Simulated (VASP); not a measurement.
**Cs: single point with PBEsol**

The system is Cs.

```
Cs
1.0
     5.28524    0.00000    0.00000
    -1.83624    4.95601    0.00000
    -1.47084   -2.11351    4.41389
Cs
1
Direct
  0.00000 0.00000 0.50000
```

- Program: VASP 6.6.1
- Task: single point
- Functional: PBEsol
- Potentials or basis: VASP PAW PBE potentials, release 64 (Cs_sv)
- Cutoff: 500 eV
- k mesh: 5 × 5 × 5
- Occupations: methfessel-paxton, width 0.05 eV
- Spin: no spin polarisation
- Dipole correction: no
- Further INCAR settings: ALGO = Normal; EDIFF = 1e-06; NBANDS = 10

```yaml
Pressure: -0.1 GPa
Band_gap_on_the_k_mesh: zero (an odd number of electrons rules out a gap without spin polarisation)
```

Stress tensor (GPa, compression positive):
```
-0.13 -0.07 -0.09
-0.07 -0.18 -0.13
-0.09 -0.13 -0.07
```

Levels at points of the mesh, in eV from the Fermi level:
```tsv
k point	band 2	band 3	band 4	band 5	band 6	band 7	band 8	band 9
(0.00, 0.00, 0.00)	-10.65	-10.64	-10.63	-1.74	2.19	2.35	2.65	3.28
```

Run time: 26 s on 1 thread of Intel Xeon 8481C, with other jobs on the host, peak memory 0.24 GiB.

Caveat: the PAW data sets were made with another functional, which shifts forces and pressure a little; spin-orbit coupling is left out, which moves the levels of the heavy elements.
